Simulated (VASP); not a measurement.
# CoSbH4 (P4/mmm) in VASP: relaxation of cell and atoms with PBE

Aim: the relaxation of cell and atoms of CoSbH4 with PBE.

Program: VASP 6.6.1. These are calculated values, not measurements. Logs are shortened: lines on timing, memory, paths and dates and some standing lists are left out, and cuts for length are marked.

## Step 1: The cell of the first run

It takes space group P4/mmm (No. 123, tetragonal). Conventional cell: a = 2.768 Å, b = 2.768 Å, c = 9.049 Å, α = 90.00°, β = 90.00°, γ = 90.00°. Co (site symmetry 4/mmm) has 8 H at 1.66 Å within 2.2 Å. Within 3.6 Å of Sb (site symmetry 4/mmm) lie 4 Sb at 2.77 Å. Within 2.2 Å of H (site symmetry 2mm) lie 2 Co at 1.66 Å and 5 H at 1.82 to 1.96 Å.

The cell was generated, and may not be a known phase.

## Step 2: Relaxation of cell and atoms, PBE

The input, INCAR:

```
SYSTEM = CoSbH4
PREC = Accurate
ENCUT = 600
EDIFF = 1E-7
ISMEAR = 0
SIGMA = 0.1
LREAL = .False.
LASPH = .True.
NELM = 100
ALGO = Normal
ISIF = 3
LWAVE = .False.
LCHARG = .False.
GGA = PE
IBRION = 2
NSW = 100
EDIFFG = -0.01
```

The input, KPOINTS:

```
Automatic mesh
0
Gamma
  12 12 4
  0 0 0
```

The input, POSCAR:

```
CoSbH4
1.0
    2.7677921082      0.0000000000      0.0000000000
    0.0000000000      2.7677921082      0.0000000000
    0.0000000000      0.0000000000      9.0490522141
Co Sb H
1 1 4
Direct
    0.5000000000      0.5000000000      0.5000000000
    0.0000000000      0.0000000000      0.0000000000
    0.5000000000      0.0000000000      0.6008129358
    0.0000000000      0.5000000000      0.3991870642
    0.5000000000      0.0000000000      0.3991870642
    0.0000000000      0.5000000000      0.6008129358
```

Potentials or basis: VASP PAW PBE potentials, release 64 (Co, Sb, H).

Launch:

```
$ cat potpaw_PBE.64/Co/POTCAR potpaw_PBE.64/Sb/POTCAR potpaw_PBE.64/H/POTCAR > POTCAR
$ mpirun -np 1 vasp_std > vasp.out
```

OUTCAR:

```text
SYSTEM = CoSbH4
   PREC = Accurate
   ENCUT = 600
   EDIFF = 1E-7
   ISMEAR = 0
   LREAL = .False.
   LASPH = .True.
   NELM = 100
   ISIF = 3
   GGA = PE
   IBRION = 2
   NSW = 100
   EDIFFG = -0.01

 ion  position               nearest neighbor table
   1  0.500  0.500  0.500-   3 1.66   4 1.66   5 1.66   6 1.66   3 1.66   5 1.66   4 1.66   6 1.66

   2  0.000  0.000  0.000-
   3  0.500  0.000  0.601-   1 1.66   1 1.66
   4  0.000  0.500  0.399-   1 1.66   1 1.66
   5  0.500  0.000  0.399-   1 1.66   1 1.66
   6  0.000  0.500  0.601-   1 1.66   1 1.66

  LATTYP: Found a simple tetragonal cell.
 ALAT       =     2.7677921082
 C/A-ratio  =     3.2694118129

  Lattice vectors:

 A1 = (   2.7677921082,   0.0000000000,   0.0000000000)
 A2 = (   0.0000000000,   2.7677921082,   0.0000000000)
 A3 = (   0.0000000000,   0.0000000000,   9.0490522141)

Analysis of symmetry for initial positions (statically):
=====================================================================
 Subroutine PRICEL returns:
 Original cell was already a primitive cell.

 Routine SETGRP: Setting up the symmetry group for a
 simple tetragonal supercell.

 Subroutine GETGRP returns: Found 16 space group operations
 (whereof 16 operations were pure point group operations)
 out of a pool of 16 trial point group operations.

The static configuration has the point symmetry D_4h.

Analysis of symmetry for dynamics (positions and initial velocities):
=====================================================================
 Subroutine PRICEL returns:
 Original cell was already a primitive cell.

 Routine SETGRP: Setting up the symmetry group for a
 simple tetragonal supercell.

 Subroutine GETGRP returns: Found 16 space group operations
 (whereof 16 operations were pure point group operations)
 out of a pool of 16 trial point group operations.

The dynamic configuration has the point symmetry D_4h.

 Subroutine INISYM returns: Found 16 space group operations
 (whereof 16 operations are pure point group operations),
 and found     1 'primitive' translations

----------------------------------------------------------------------------------------

                                     Primitive cell

  volume of cell :      69.3218

  direct lattice vectors                    reciprocal lattice vectors
     2.767792108  0.000000000  0.000000000     0.361298812  0.000000000  0.000000000
     0.000000000  2.767792108  0.000000000     0.000000000  0.361298812  0.000000000
     0.000000000  0.000000000  9.049052214     0.000000000  0.000000000  0.110508811

  length of vectors
     2.767792108  2.767792108  9.049052214     0.361298812  0.361298812  0.110508811

  position of ions in fractional coordinates (direct lattice)
     0.500000000  0.500000000  0.500000000
     0.000000000  0.000000000  0.000000000
     0.500000000  0.000000000  0.600812936
     0.000000000  0.500000000  0.399187064
     0.500000000  0.000000000  0.399187064
     0.000000000  0.500000000  0.600812936

  ion indices of the primitive-cell ions
   primitive index   ion index
                 1           1
                 2           2
                 3           3
                 4           4
                 5           5
                 6           6

----------------------------------------------------------------------------------------

 KPOINTS: Automatic mesh

Automatic generation of k-mesh.
 Grid dimensions read from file:
 generate k-points for:   12   12    4

 Generating k-lattice:

  Cartesian coordinates                     Fractional coordinates (reciprocal lattice)
     0.030108234  0.000000000  0.000000000     0.083333333  0.000000000  0.000000000
     0.000000000  0.030108234  0.000000000     0.000000000  0.083333333  0.000000000
     0.000000000  0.000000000  0.027627203     0.000000000  0.000000000  0.250000000

  Length of vectors
     0.030108234  0.030108234  0.027627203

  Shift w.r.t. Gamma in fractional coordinates (k-lattice)
     0.000000000  0.000000000  0.000000000

 Subroutine IBZKPT returns following result:
 ===========================================

 Found     84 irreducible k-points:

 Following reciprocal coordinates:
            Coordinates               Weight
  0.000000  0.000000  0.000000      1.000000
  0.083333  0.000000  0.000000      4.000000
  0.166667  0.000000  0.000000      4.000000
  0.250000  0.000000  0.000000      4.000000
  0.333333  0.000000  0.000000      4.000000
  0.416667  0.000000  0.000000      4.000000
[... 16 lines left out ...]
  0.333333  0.333333  0.000000      4.000000
  0.416667  0.333333  0.000000      8.000000
 [... further k-points ...]
   k-points           NKPTS =     84   k-points in BZ     NKDIM =     84   number of bands    NBANDS=     13
   number of dos      NEDOS =    301   number of ions     NIONS =      6
   total plane-waves  NPLWV =  41472
   dimension x,y,z NGX =    24 NGY =   24 NGZ =   72
   dimension x,y,z NGXF=    48 NGYF=   48 NGZF=  144
   ions per type =               1   1   4
   NGX,Y,Z   is equivalent  to a cutoff of  14.42, 14.42, 13.23 a.u.
   NGXF,Y,Z  is equivalent  to a cutoff of  28.83, 28.83, 26.46 a.u.
 SYSTEM =  CoSbH4
   PREC   = accura    normal or accurate (medium, high low for compatibility)
   ISTART =      0    job   : 0-new  1-cont  2-samecut
   ICHARG =      2    charge: 1-file 2-atom 10-const
   ISPIN  =      1    spin polarized calculation?
   LNONCOLLINEAR =      F non collinear calculations
   LSORBIT =      F    spin-orbit coupling
   LASPH  =      T    aspherical Exc in radial PAW
   ENCUT  =  600.0 eV  44.10 Ry    6.64 a.u.   5.53  5.53 18.07*2*pi/ulx,y,z
   NELM   =    100;   NELMIN=  2; NELMDL= -5     # of ELM steps
   EDIFF  = 0.1E-06   stopping-criterion for ELM
   LREAL  =      F    real-space projection
   EDIFFG = -.1E-01   stopping-criterion for IOM
   NSW    =    100    number of steps for IOM
   IBRION =      2    ionic relax: 0-MD 1-quasi-New 2-CG
   NFREE  =      1    steps in history (QN), initial steepest desc. (CG)
   ISIF   =      3    stress and relaxation
   ISYM   =      2    0-nonsym 1-usesym 2-fastsym
   POTIM  = 0.5000    time-step for ionic-motion
   TEBEG  =    0.0;   TEEND  =   0.0 temperature during run
   PSTRESS=    0.0 pullay stress
   NELECT =      18.0000    total number of electrons
   NUPDOWN=      -1.0000    fix difference up-down
   EMIN   =  10.00;   EMAX   =-10.00  energy-range for DOS
   EFERMI =   0.00;   METHOD = LEGACY
   ISMEAR =     0;   SIGMA  =   0.10  broadening in eV -4-tet -1-fermi 0-gaus
   EFERMI_NEDOS =   21; number of points for ismear=-14 and -15
   IALGO  =     38    algorithm
   IMIX   =      4    mixing-type and parameters
     AMIX     =   0.40;   BMIX     =  1.00
     AMIX_MAG =   1.60;   BMIX_MAG =  1.00
  volume/ion in A,a.u.               =      11.55        77.97
  Fermi-wavevector in a.u.,A,eV,Ry     =   1.044421  1.973670 14.841446  1.090816
  Thomas-Fermi vector in A             =   2.179173
   LORBIT       =      0    0 simple, 1 ext, 2 COOP (PROOUT), +10 PAW based schemes
   GGA     = PE    functional components
   LHFCALC =     F    Hartree Fock is set to
   AEXX    =    0.0000 exact exchange contribution
   IVDW    =     0    specifies the selected vdW correction
   LEPSILON=     F    determine dielectric tensor
   LRPA    =     F    only Hartree local field effects (RPA)
 conjugate gradient relaxation of ions
 non-spin polarized calculation
 Gauss-broadening in eV      SIGMA  =   0.10
  energy-cutoff  :      600.00
  volume of cell :       69.32
 maximum number of plane-waves:      2364
 NGX is ok and might be reduce to    24
   NGX = 11   NGY = 11   NGZ = 37

--------------------------------------- Ionic step        1  -------------------------------------------

 number of electron      17.9999995 magnetization

 Free energy of the ion-electron system (eV)
  ---------------------------------------------------
  ext. energy  EPLUGINS =         0.00000000
  ---------------------------------------------------
  free energy    TOTEN  =       -22.82455218 eV

  energy without entropy =      -22.81089392  energy(sigma->0) =      -22.81772305

------------------------ aborting loop because EDIFF is reached ----------------------------------------

  FORCE on cell =-STRESS in cart. coord.  units (eV):
  Direction    XX          YY          ZZ          XY          YZ          ZX
  --------------------------------------------------------------------------------------
  -------------------------------------------------------------------------------------
  Total       -0.2075747     -0.2075747      0.2933464      0.0000000      0.0000000     -0.0000000
  in kB       -4.7975004     -4.7975004      6.7798698      0.0000000      0.0000000     -0.0000000
  external PRESSURE =      -0.9383770 kB  Pullay stress =       0.0000000 kB
[... 145 lines left out ...]
  energy  without entropy=      -22.8161711664  energy(sigma->0) =      -22.82248493

--------------------------------------- Ionic step        5  -------------------------------------------

 number of electron      18.0000000 magnetization

 Free energy of the ion-electron system (eV)
  ---------------------------------------------------
  ext. energy  EPLUGINS =         0.00000000
  ---------------------------------------------------
  free energy    TOTEN  =       -22.82883940 eV

  energy without entropy =      -22.81612815  energy(sigma->0) =      -22.82248377

 E-fermi :   3.3989     XC(G=0):  -9.0272

 val. band max:        3.3973226438   @ k =   0.4167   0.0833   0.0000
 cond. band min:       3.4093723982   @ k =   0.2500   0.1667   0.5000
 fundamental gap:      0.0120497544
 Fermi energy:         3.3989156477

 k-point     1 :       0.0000    0.0000    0.0000
  band No.  band energies     occupation
      1      -9.5183      2.00000
      2      -6.1628      2.00000
      3      -2.0869      2.00000
      4      -1.1399      2.00000
      5       0.1534      2.00000
      6       1.7027      2.00000
      7       2.4007      2.00000
      8       2.4007      2.00000
      9       2.8309      2.00000
     10       7.2252      0.00000
     11       8.8847      0.00000
     12      10.1228      0.00000
     13      10.1228      0.00000
[... 353 lines left out ...]
 k-point    24 :       0.4167    0.3333    0.0000
  band No.  band energies     occupation
      1      -3.8531      2.00000
      2      -1.4006      2.00000
      3      -0.7843      2.00000
      4      -0.1812      2.00000
      5      -0.1616      2.00000
      6       0.3288      2.00000
      7       1.4125      2.00000
      8       2.5720      2.00000
      9       3.7938      0.00000
     10       3.9084      0.00000
     11       4.8721      0.00000
     12       6.3906      0.00000
     13       8.3456      0.00000

 [... further k-points ...]

------------------------ aborting loop because EDIFF is reached ----------------------------------------

  FORCE on cell =-STRESS in cart. coord.  units (eV):
  Direction    XX          YY          ZZ          XY          YZ          ZX
  --------------------------------------------------------------------------------------
  -------------------------------------------------------------------------------------
  Total       -0.0226671     -0.0226671     -0.0228657      0.0000000      0.0000000      0.0000000
  in kB       -0.5244845     -0.5244845     -0.5290797      0.0000000      0.0000000      0.0000000
  external PRESSURE =      -0.5260162 kB  Pullay stress =       0.0000000 kB
[... 21 lines left out ...]
  FREE ENERGIE OF THE ION-ELECTRON SYSTEM (eV)
  ---------------------------------------------------
  free  energy   TOTEN  =       -22.8288394045 eV

  energy  without entropy=      -22.8161281450  energy(sigma->0) =      -22.82248377

 reached required accuracy - stopping structural energy minimisation
```

It took 2.1 min on 1 thread of Intel Xeon Platinum 8488C (Sapphire Rapids), shared host; peak memory 0.29 GiB.

What came out:

```yaml
Free_energy: -22.8288 eV
Relaxed_volume: 11.54 Å³/atom
Relaxed_cell: a = 2.757 Å, b = 2.757 Å, c = 9.111 Å, α = 90.00°, β = 90.00°, γ = 90.00°
Space_group_after_relaxing_to_0.1_Å: P4/mmm (No. 123)
Energy_gained_by_relaxing: 0.7 meV/atom
Ionic_steps: 5
Pressure_after_relaxing: -0.1 GPa
Band_gap_on_the_k_mesh: zero (bands 9 and 10 overlap by 1.57 eV)
```

Step by step:
```csv
step,energy change (eV),largest force (eV/Å),pressure (GPa),volume (Å³)
1,0.0000,0.0913,-0.09,69.32
2,-0.0025,0.0629,0.01,69.25
3,-0.0042,0.0095,0.12,69.13
4,-0.0042,0.0112,0.12,69.13
5,-0.0043,0.0008,-0.05,69.24
```

Final structure:
```
Co Sb H
1.0
     2.75673    0.00000    0.00000
     0.00000    2.75673    0.00000
     0.00000    0.00000    9.11140
Co Sb H
1 1 4
Direct
  0.50000 0.50000 0.50000
  0.00000 0.00000 0.00000
  0.50000 0.00000 0.60227
  0.00000 0.50000 0.39773
  0.50000 0.00000 0.39773
  0.00000 0.50000 0.60227
```

Levels at points of the mesh, in eV from the Fermi level:
```csv
k point,band 7,band 8,band 9,band 10,band 11,band 12
"(0.00, 0.00, 0.00)",-1.00,-1.00,-0.57,3.83,5.49,6.72
"(0.50, 0.00, 0.00)",-1.28,-1.17,-0.89,-0.11,0.51,4.06
"(0.50, 0.50, 0.00)",-2.91,-2.68,-0.74,-0.45,3.15,3.38
"(0.00, 0.00, 0.50)",-1.00,-1.00,-0.57,4.81,5.48,6.42
"(0.50, 0.00, 0.50)",-1.27,-1.17,-0.89,-0.06,0.50,3.78
"(0.50, 0.50, 0.50)",-2.97,-2.68,-0.74,-0.45,3.15,3.39
```

Caveat: spin-orbit coupling is left out, which moves the levels of the heavy elements; the run has no spin polarisation.
